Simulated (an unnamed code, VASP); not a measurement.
# Na4BeHg2 in VASP and in the unnamed code

```
Na Be Hg
1.0
     3.43106    0.00000    0.00000
    -1.71553    2.97138    0.00000
     0.00000    0.00000   18.21156
Na Be Hg
4 1 2
Direct
  0.00000 0.00000 0.99977
  0.66667 0.33333 0.28437
  0.00000 0.00000 0.46467
  0.00000 0.00000 0.71529
  0.33333 0.66667 0.58927
  0.33333 0.66667 0.14200
  0.33333 0.66667 0.85870
```

Alike in both runs: functional PBE; k mesh 12 × 12 × 2; occupations gaussian, width 0.1 eV; no spin polarisation.

The unnamed code relaxed the structure, and its values are those at the end. VASP's run is a single point on that final structure, the one shown.

|  | VASP | unnamed code |
| --- | --- | --- |
| version | VASP 6.6.1 | unnamed code |
| potentials or method | VASP PAW PBE potentials, release 64 (Na_pv, Be, Hg) | scalar-relativistic, plane waves, PAW |
| plane-wave cutoff (eV) | 520 | 420 |
| valence electrons in the cell | 54 | 78 |

|  | VASP | unnamed code | unnamed code less VASP |
| --- | --- | --- | --- |
| gap on the k mesh at the Fermi level (eV) | none | none | - |
| pressure (GPa) | 0.0 | 0.0 | -0.01 |

A gap of «none» marks a metal or a gap that the smearing closes. VASP's potentials hold 54 valence electrons a cell and the unnamed code's 78, so a difference there can come from the potentials and not from the codes.

Spin-orbit coupling is off throughout.

Cost of the runs:

|  | VASP | unnamed code |
| --- | --- | --- |
| wall time | not given | 236 s |
| run on | 1 core | 1 thread |
| processor | AMD EPYC 9R45 (Zen 5) | Intel Xeon at 2.7 GHz |
| launch command | `mpirun -np 1 vasp_std > vasp.out` | `dft run input.yaml --threads 1 --pin off --max-ram 2560MiB --backend cpu --events-out ev --progress --plain --runs-dir out` |

Each time is that of a single run on a host shared with other jobs, which can slow it. The unnamed code's time covers its whole relaxation, of 6 steps. The unnamed code was a development build. These times show the scale of the cost.
